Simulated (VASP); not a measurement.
# LaSiO (P4/nmm) in VASP: further runs

Runs on LaSiO. Level: PBE. Tasks: single point, relaxation of cell and atoms.

All numbers are computed with VASP 6.6.1; they aren't measurements. Logs are shortened: lines on timing, memory, paths and dates and some standing lists are left out, and cuts for length are marked.

**1. The cell of the first run**

The structure is tetragonal, space group P4/nmm (No. 129). Conventional cell: a = 4.152 Å, b = 4.152 Å, c = 6.553 Å, α = 90.00°, β = 90.00°, γ = 90.00°. Within 3.1 Å of La (site symmetry -4m2) lie 4 O at 2.37 Å and 4 La at 2.94 Å and 4 Si at 2.96 Å. Si (site symmetry 4mm) has 4 La at 2.96 Å and 6 O at 3.09 to 3.30 Å and 4 Si at 3.76 Å within 3.9 Å. Within 3.1 Å of O (site symmetry 4mm) lie 4 La at 2.37 Å and 4 Si at 3.09 Å.

The cell was generated, and may not be a known phase.

**2. Single point, PBE**

INCAR reads:

```
PREC = Accurate ; ENCUT = 520
EDIFF = 1E-6 ; ISMEAR = 0
SIGMA = 0.1 ; LREAL = F
LASPH = T ; NELM = 100
ALGO = Normal ; ISIF = 2
LWAVE = F ; LCHARG = T
GGA = PE ; LELF = T
LVHAR = T ; NBANDS = 30
```

KPOINTS reads:

```
Automatic mesh
0
Gamma
  4 4 4
```

POSCAR reads:

```
LaSiO
1.0
    4.1518195900      0.0000000000      0.0000000000
    0.0000000000      4.1518195900      0.0000000000
    0.0000000000      0.0000000000      6.5525723900
La Si O
2 2 2
Direct
    0.0000000000      0.0000000000      0.0000000000
    0.5000000000      0.5000000000      0.0000000000
    0.5000000000      0.0000000000      0.6790000200
    0.0000000000      0.5000000000      0.3209999800
    0.5000000000      0.0000000000      0.1750000000
    0.0000000000      0.5000000000      0.8250000000
```

Potentials or basis: VASP PAW PBE potentials, release 64 (La, Si, O).

Launch:

```console
cat potpaw_PBE.64/La/POTCAR potpaw_PBE.64/Si/POTCAR potpaw_PBE.64/O/POTCAR > POTCAR
mpirun -np 1 vasp_std > vasp.out
```

OUTCAR:

```text
PREC = Accurate
   ENCUT = 520
   EDIFF = 1E-6
   ISMEAR = 0
   LREAL = F
   LASPH = T
   NELM = 100
   ISIF = 2
   GGA = PE

 ion  position               nearest neighbor table
   1  0.000  0.000  0.000-   5 2.37   6 2.37   6 2.37   5 2.37   2 2.94   2 2.94   2 2.94   2 2.94
                             3 2.96   3 2.96   4 2.96   4 2.96
   2  0.500  0.500  0.000-   5 2.37   6 2.37   5 2.37   6 2.37   1 2.94   1 2.94   1 2.94   1 2.94
                             3 2.96   4 2.96   3 2.96   4 2.96
   3  0.500  0.000  0.679-   1 2.96   2 2.96   2 2.96   1 2.96
   4  0.000  0.500  0.321-   1 2.96   2 2.96   1 2.96   2 2.96
   5  0.500  0.000  0.175-   1 2.37   2 2.37   2 2.37   1 2.37
   6  0.000  0.500  0.825-   1 2.37   2 2.37   1 2.37   2 2.37

  LATTYP: Found a simple tetragonal cell.
 ALAT       =     4.1518195900
 C/A-ratio  =     1.5782411176

  Lattice vectors:

 A1 = (   4.1518195900,   0.0000000000,   0.0000000000)
 A2 = (   0.0000000000,   4.1518195900,   0.0000000000)
 A3 = (   0.0000000000,   0.0000000000,   6.5525723900)

Analysis of symmetry for initial positions (statically):
=====================================================================
 Subroutine PRICEL returns:
 Original cell was already a primitive cell.

 Routine SETGRP: Setting up the symmetry group for a
 simple tetragonal supercell.

 Subroutine GETGRP returns: Found 16 space group operations
 (whereof  8 operations were pure point group operations)
 out of a pool of 16 trial point group operations.

The static configuration has the point symmetry D_2d.
 The point group associated with its full space group is D_4h.

Analysis of symmetry for dynamics (positions and initial velocities):
=====================================================================
 Subroutine PRICEL returns:
 Original cell was already a primitive cell.

 Routine SETGRP: Setting up the symmetry group for a
 simple tetragonal supercell.

 Subroutine GETGRP returns: Found 16 space group operations
 (whereof  8 operations were pure point group operations)
 out of a pool of 16 trial point group operations.

The dynamic configuration has the point symmetry D_2d.
 The point group associated with its full space group is D_4h.

 Subroutine INISYM returns: Found 16 space group operations
 (whereof  8 operations are pure point group operations),
 and found     1 'primitive' translations

----------------------------------------------------------------------------------------

                                     Primitive cell

  volume of cell :     112.9507

  direct lattice vectors                    reciprocal lattice vectors
     4.151819590  0.000000000  0.000000000     0.240858250  0.000000000  0.000000000
     0.000000000  4.151819590  0.000000000     0.000000000  0.240858250  0.000000000
     0.000000000  0.000000000  6.552572390     0.000000000  0.000000000  0.152611820

  length of vectors
     4.151819590  4.151819590  6.552572390     0.240858250  0.240858250  0.152611820

  position of ions in fractional coordinates (direct lattice)
     0.000000000  0.000000000  0.000000000
     0.500000000  0.500000000  0.000000000
     0.500000000  0.000000000  0.679000020
     0.000000000  0.500000000  0.320999980
     0.500000000  0.000000000  0.175000000
     0.000000000  0.500000000  0.825000000

  ion indices of the primitive-cell ions
   primitive index   ion index
                 1           1
                 2           2
                 3           3
                 4           4
                 5           5
                 6           6

----------------------------------------------------------------------------------------

 KPOINTS: Automatic mesh

Automatic generation of k-mesh.
 Grid dimensions read from file:
 generate k-points for:    4    4    4

 Generating k-lattice:

  Cartesian coordinates                     Fractional coordinates (reciprocal lattice)
     0.060214562  0.000000000  0.000000000     0.250000000  0.000000000  0.000000000
     0.000000000  0.060214562  0.000000000     0.000000000  0.250000000  0.000000000
     0.000000000  0.000000000  0.038152955     0.000000000  0.000000000  0.250000000

  Length of vectors
     0.060214562  0.060214562  0.038152955

  Shift w.r.t. Gamma in fractional coordinates (k-lattice)
     0.000000000  0.000000000  0.000000000

 Subroutine IBZKPT returns following result:
 ===========================================

 Found     18 irreducible k-points:

 Following reciprocal coordinates:
            Coordinates               Weight
  0.000000  0.000000  0.000000      1.000000
  0.250000  0.000000  0.000000      4.000000
  0.500000  0.000000  0.000000      2.000000
  0.250000  0.250000  0.000000      4.000000
  0.500000  0.250000  0.000000      4.000000
  0.500000  0.500000  0.000000      1.000000
[... 10 lines left out ...]
  0.500000  0.250000  0.500000      4.000000
  0.500000  0.500000  0.500000      1.000000
   k-points           NKPTS =     18   k-points in BZ     NKDIM =     18   number of bands    NBANDS=     30
   number of dos      NEDOS =    301   number of ions     NIONS =      6
   total plane-waves  NPLWV =  51200
   dimension x,y,z NGX =    32 NGY =   32 NGZ =   50
   dimension x,y,z NGXF=    64 NGYF=   64 NGZF=  100
   ions per type =               2   2   2
   NGX,Y,Z   is equivalent  to a cutoff of  12.81, 12.81, 12.69 a.u.
   NGXF,Y,Z  is equivalent  to a cutoff of  25.63, 25.63, 25.37 a.u.
 SYSTEM =  unknown system
   PREC   = accura    normal or accurate (medium, high low for compatibility)
   ISTART =      0    job   : 0-new  1-cont  2-samecut
   ICHARG =      2    charge: 1-file 2-atom 10-const
   ISPIN  =      1    spin polarized calculation?
   LNONCOLLINEAR =      F non collinear calculations
   LSORBIT =      F    spin-orbit coupling
   LASPH  =      T    aspherical Exc in radial PAW
   ENCUT  =  520.0 eV  38.22 Ry    6.18 a.u.   7.72  7.72 12.18*2*pi/ulx,y,z
   NELM   =    100;   NELMIN=  2; NELMDL= -5     # of ELM steps
   EDIFF  = 0.1E-05   stopping-criterion for ELM
   LREAL  =      F    real-space projection
[... 7 lines left out ...]
   TEBEG  =    0.0;   TEEND  =   0.0 temperature during run
   PSTRESS=    0.0 pullay stress
   NELECT =      42.0000    total number of electrons
   NUPDOWN=      -1.0000    fix difference up-down
   EMIN   =  10.00;   EMAX   =-10.00  energy-range for DOS
   EFERMI =   0.00;   METHOD = LEGACY
   ISMEAR =     0;   SIGMA  =   0.10  broadening in eV -4-tet -1-fermi 0-gaus
   EFERMI_NEDOS =   21; number of points for ismear=-14 and -15
   IALGO  =     38    algorithm
   IMIX   =      4    mixing-type and parameters
     AMIX     =   0.40;   BMIX     =  1.00
     AMIX_MAG =   1.60;   BMIX_MAG =  1.00
  volume/ion in A,a.u.               =      18.83       127.04
  Fermi-wavevector in a.u.,A,eV,Ry     =   1.177231  2.224644 18.855943  1.385873
  Thomas-Fermi vector in A             =   2.313581
   LORBIT       =      0    0 simple, 1 ext, 2 COOP (PROOUT), +10 PAW based schemes
   GGA     = PE    functional components
   LHFCALC =     F    Hartree Fock is set to
   AEXX    =    0.0000 exact exchange contribution
   IVDW    =     0    specifies the selected vdW correction
   LEPSILON=     F    determine dielectric tensor
   LRPA    =     F    only Hartree local field effects (RPA)
 non-spin polarized calculation
 Gauss-broadening in eV      SIGMA  =   0.10
  energy-cutoff  :      520.00
  volume of cell :      112.95
 maximum number of plane-waves:      3080
 NGX is ok and might be reduce to    32

 number of electron      42.0000010 magnetization

 Free energy of the ion-electron system (eV)
  ---------------------------------------------------
  ext. energy  EPLUGINS =         0.00000000
  ---------------------------------------------------
  free energy    TOTEN  =       -31.83285591 eV

  energy without entropy =      -31.80265108  energy(sigma->0) =      -31.81775350

 E-fermi :   7.4593     XC(G=0): -10.2130

 val. band max:        7.4258917273   @ k =   0.2500   0.0000   0.0000
 cond. band min:       7.5499191607   @ k =   0.5000   0.2500   0.0000
 fundamental gap:      0.1240274334
 Fermi energy:         7.4593411393

 k-point     1 :       0.0000    0.0000    0.0000
  band No.  band energies     occupation
      1     -25.2104      2.00000
      2     -23.4788      2.00000
      3     -12.2240      2.00000
      4     -10.4622      2.00000
      5     -10.4041      2.00000
      6     -10.4041      2.00000
[... 22 lines left out ...]
     29      10.8990      0.00000
     30      10.9061      0.00000

 k-point     2 :       0.2500    0.0000    0.0000
  band No.  band energies     occupation
      1     -24.9765      2.00000
      2     -23.7510      2.00000
      3     -12.3808      2.00000
      4     -11.0737      2.00000
      5      -9.9959      2.00000
      6      -9.7739      2.00000
[... 22 lines left out ...]
     29      10.6662      0.00000
     30      10.7695      0.00000

 k-point     3 :       0.5000    0.0000    0.0000
  band No.  band energies     occupation
      1     -24.3835      2.00000
      2     -24.3835      2.00000
      3     -12.0356      2.00000
      4     -12.0356      2.00000
      5      -8.8700      2.00000
      6      -8.8700      2.00000
[... 22 lines left out ...]
     29      10.4593      0.00000
     30      10.4593      0.00000

 k-point     4 :       0.2500    0.2500    0.0000
  band No.  band energies     occupation
      1     -24.7883      2.00000
      2     -23.9135      2.00000
      3     -12.8090      2.00000
      4     -11.8196      2.00000
      5      -9.8990      2.00000
      6      -8.4599      2.00000
[... 418 lines left out ...]
     29      10.6033      0.00000
     30      10.7257      0.00000

 k-point    17 :       0.5000    0.2500    0.5000
  band No.  band energies     occupation
      1     -24.3389      2.00000
      2     -24.3389      2.00000
      3     -12.7647      2.00000
      4     -12.7647      2.00000
      5      -8.9905      2.00000
      6      -8.9905      2.00000
[... 22 lines left out ...]
     29      10.5710      0.00000
     30      10.5717      0.00000

 k-point    18 :       0.5000    0.5000    0.5000
  band No.  band energies     occupation
      1     -24.2933      2.00000
      2     -24.2933      2.00000
      3     -13.3156      2.00000
      4     -13.3156      2.00000
      5      -8.4409      2.00000
      6      -8.4409      2.00000
[... 22 lines left out ...]
     29      10.6015      0.00000
     30      10.6129      0.00000

------------------------ aborting loop because EDIFF is reached ----------------------------------------

  FORCE on cell =-STRESS in cart. coord.  units (eV):
  Direction    XX          YY          ZZ          XY          YZ          ZX
  --------------------------------------------------------------------------------------
  -------------------------------------------------------------------------------------
  Total       15.9321270     15.9321270      7.7185182      0.0000000     -0.0000000      0.0000000
  in kB      225.9933016    225.9933016    109.4852816      0.0000000     -0.0000000      0.0000000
  external PRESSURE =     187.1572949 kB  Pullay stress =       0.0000000 kB

 VOLUME and BASIS-vectors are now :
 -----------------------------------------------------------------------------
  energy-cutoff  :      520.00
  volume of cell :      112.95
      direct lattice vectors                 reciprocal lattice vectors
     4.151819590  0.000000000  0.000000000     0.240858250  0.000000000  0.000000000
     0.000000000  4.151819590  0.000000000     0.000000000  0.240858250  0.000000000
     0.000000000  0.000000000  6.552572390     0.000000000  0.000000000  0.152611820

 POSITION                                       TOTAL-FORCE (eV/Angst)
 -----------------------------------------------------------------------------------
      0.00000      0.00000      0.00000         0.000000      0.000000     -0.000000
      2.07591      2.07591      0.00000        -0.000000     -0.000000     -0.000000
      2.07591      0.00000      4.44920         0.000000      0.000000     -3.679870
      0.00000      2.07591      2.10338         0.000000     -0.000000      3.679870
      2.07591      0.00000      1.14670        -0.000000      0.000000     -0.752524
      0.00000      2.07591      5.40587         0.000000      0.000000      0.752524
 -----------------------------------------------------------------------------------
    total drift:                                0.000000     -0.000000     -0.000000

  FREE ENERGIE OF THE ION-ELECTRON SYSTEM (eV)
  ---------------------------------------------------
  free  energy   TOTEN  =       -31.8328559120 eV

  energy  without entropy=      -31.8026510804  energy(sigma->0) =      -31.81775350
```

Run time: 43 s. Hardware: 1 thread of AMD EPYC 9R45 (Zen 5), shared host; peak memory 0.22 GiB.

What came out:

```
Free energy            : -31.8329 eV
Pressure               : 18.7 GPa
Largest force          : 3.680 eV/Å
Band gap on the k mesh : zero (bands 21 and 22 overlap by 1.06 eV)
```

Forces in eV/Å, atoms in the order of the input:
```
La   0.000  0.000  0.000
La   0.000  0.000  0.000
Si   0.000  0.000 -3.680
Si   0.000  0.000  3.680
O    0.000  0.000 -0.753
O    0.000  0.000  0.753
```

Levels at points of the mesh, in eV from the Fermi level:
```tsv
k point	band 17	band 18	band 19	band 20	band 21	band 22	band 23	band 24	band 25	band 26
(0.00, 0.00, 0.00)	-3.03	-3.03	-1.32	-1.00	0.29	0.29	0.36	1.17	1.17	2.43
(0.50, 0.00, 0.00)	-3.20	-3.20	-0.71	-0.71	0.34	0.34	0.53	0.53	2.44	2.44
(0.50, 0.50, 0.00)	-3.20	-3.20	-1.36	-1.36	-0.52	-0.52	0.76	0.76	1.58	1.58
(0.00, 0.00, 0.50)	-2.98	-2.98	-1.32	-1.26	0.41	0.70	0.70	1.02	1.02	2.42
(0.50, 0.00, 0.50)	-3.10	-3.10	-1.30	-1.30	0.38	0.38	0.46	0.46	2.45	2.45
(0.50, 0.50, 0.50)	-3.30	-3.30	-0.98	-0.98	-0.60	-0.60	-0.22	-0.22	1.58	1.58
```

Caveat: the k points lie up to 0.38 Å⁻¹ apart, too coarse for converged energies and pressures of a metal; spin-orbit coupling is left out, which moves the levels of the heavy elements; forces of over 1 eV/Å act on the atoms, so gaps and moduli don't describe the material at rest.

**3. Single point, PBE**

INCAR reads:

```
  PREC = Accurate
  ENCUT = 520
  EDIFF = 1E-6
  ISMEAR = 0
  SIGMA = 0.1
  LREAL = False
  LASPH = True
  NELM = 80
  ALGO = Normal
  ISIF = 2
  LWAVE = False
  LCHARG = False
  GGA = PE
  NBANDS = 30
```

KPOINTS reads:

```
regular mesh
0
Gamma
  4 4 4
```

POSCAR reads:

```
LaSiO
1.0
    5.0197153244      0.0000000000      0.0000000000
    0.0000000000      5.0197153244      0.0000000000
    0.0000000000      0.0000000000      4.4831506895
La Si O
2 2 2
Direct
    0.0000000000      0.0000000000      0.0000000000
    0.5000000000      0.5000000000      0.0000000000
    0.5000000000      0.0000000000      0.5185157147
    0.0000000000      0.5000000000      0.4814842853
    0.5000000000      0.0000000000      0.1301477660
    0.0000000000      0.5000000000      0.8698522340
```

Potentials or basis: VASP PAW PBE potentials, release 64 (La, Si, O).

Launch:

```console
cat potpaw_PBE.64/La/POTCAR potpaw_PBE.64/Si/POTCAR potpaw_PBE.64/O/POTCAR > POTCAR
mpirun -np 1 vasp_std > vasp.out
```

Wall time 42 s (1 thread of AMD EPYC 9R45 (Zen 5), shared host); peak memory 0.23 GiB.

The run converged. Its results:

```
Free energy            : -40.4160 eV
Pressure               : -0.2 GPa
Largest force          : 0.058 eV/Å
Band gap on the k mesh : zero (bands 21 and 22 overlap by 2.01 eV)
```

Forces on the atoms (eV/Å):
```
La   0.000  0.000  0.000
La   0.000  0.000  0.000
Si   0.000  0.000  0.058
Si   0.000  0.000 -0.058
O    0.000  0.000 -0.041
O    0.000  0.000  0.041
```

Stress tensor (GPa, compression positive):
```
-0.31  0.00  0.00
 0.00 -0.31  0.00
 0.00  0.00  0.15
```

Levels at points of the mesh, in eV from the Fermi level:
```
           k point  band 17  band 18  band 19  band 20  band 21  band 22  band 23  band 24  band 25  band 26
(0.00, 0.00, 0.00)    -5.13    -4.79    -1.34    -1.21    -1.21     0.01     0.39     0.39     1.24     1.51
(0.50, 0.00, 0.00)    -5.39    -5.39    -1.13    -1.13    -0.66    -0.66     1.12     1.12     1.37     1.37
(0.50, 0.50, 0.00)    -5.56    -5.56    -2.87    -2.87     1.23     1.23     1.30     1.30     1.38     1.38
(0.00, 0.00, 0.50)    -3.70    -2.76    -2.17    -2.17    -0.98     0.80     0.80     0.85     1.20     1.55
(0.50, 0.00, 0.50)    -3.55    -3.55    -1.44    -1.44    -0.46    -0.46     1.12     1.12     1.43     1.43
(0.50, 0.50, 0.50)    -3.57    -3.57    -2.22    -2.22     0.51     0.51     1.50     1.50     1.60     1.60
```

Caveat: spin-orbit coupling is left out, which moves the levels of the heavy elements.

**4. Single point, PBE**

INCAR reads:

```
PREC     = Accurate       # precision mode
ENCUT    = 520            # plane-wave cutoff, eV
EDIFF    = 1E-6           # SCF threshold, eV
ISMEAR   = 0              # smearing method
SIGMA    = 0.1            # smearing width, eV
LREAL    = False          # projectors in reciprocal space
LASPH    = True           # aspherical terms in the spheres
NELM     = 60             # most SCF steps
ALGO     = Normal         # electronic algorithm
ISIF     = 2              # what is computed and relaxed
LWAVE    = False          # write WAVECAR
LCHARG   = False          # write CHGCAR
GGA      = PE             # functional
NBANDS   = 30             # bands
```

KPOINTS reads:

```
Automatic mesh
0
Gamma
  8 8 8
```

POSCAR reads:

```
LaSiO
1.0
    5.0158799505      0.0000000000      0.0000000000
    0.0000000000      5.0158799505      0.0000000000
    0.0000000000      0.0000000000      4.4892652090
La Si O
2 2 2
Direct
    0.0000000000      0.0000000000      0.0000000000
    0.5000000000      0.5000000000      0.0000000000
    0.5000000000      0.0000000000      0.5185679895
    0.0000000000      0.5000000000      0.4814320105
    0.5000000000      0.0000000000      0.1306929386
    0.0000000000      0.5000000000      0.8693070614
```

Launch:

```console
cat potpaw_PBE.64/La/POTCAR potpaw_PBE.64/Si/POTCAR potpaw_PBE.64/O/POTCAR > POTCAR
mpirun -np 1 vasp_std > vasp.out
```

It took 2.6 min on 1 thread of AMD EPYC 9R45 (Zen 5), shared host; peak memory 0.38 GiB.

It converged, with:

| Quantity | Value |
| --- | --- |
| Free energy | -40.4158 eV |
| Pressure | -0.1 GPa |
| Largest force | 0.068 eV/Å |
| Band gap on the k mesh | zero (bands 21 and 22 overlap by 2.04 eV) |

Forces on the atoms (eV/Å):
```
La   0.000  0.000  0.000
La   0.000  0.000  0.000
Si   0.000  0.000  0.068
Si   0.000  0.000 -0.068
O    0.000  0.000 -0.064
O    0.000  0.000  0.064
```

Stress tensor (GPa, compression positive):
```
-0.21  0.00  0.00
 0.00 -0.21  0.00
 0.00  0.00  0.19
```

Levels at points of the mesh, in eV from the Fermi level:
| k point | band 19 | band 20 | band 21 | band 22 | band 23 | band 24 |
| --- | --- | --- | --- | --- | --- | --- |
| (0.00, 0.00, 0.00) | -1.26 | -1.12 | -1.12 | 0.10 | 0.47 | 0.47 |
| (0.50, 0.00, 0.00) | -1.04 | -1.04 | -0.57 | -0.57 | 1.20 | 1.20 |
| (0.50, 0.50, 0.00) | -2.78 | -2.78 | 1.31 | 1.31 | 1.37 | 1.37 |
| (0.00, 0.00, 0.50) | -2.07 | -2.07 | -0.91 | 0.90 | 0.90 | 0.92 |
| (0.50, 0.00, 0.50) | -1.35 | -1.35 | -0.38 | -0.38 | 1.20 | 1.20 |
| (0.50, 0.50, 0.50) | -2.13 | -2.13 | 0.60 | 0.60 | 1.58 | 1.58 |

Caveat: spin-orbit coupling is left out, which moves the levels of the heavy elements.

(Continued in part 2 of 2.)

The gap in the log of VASP goes by the Fermi energy; the results here count the filled bands.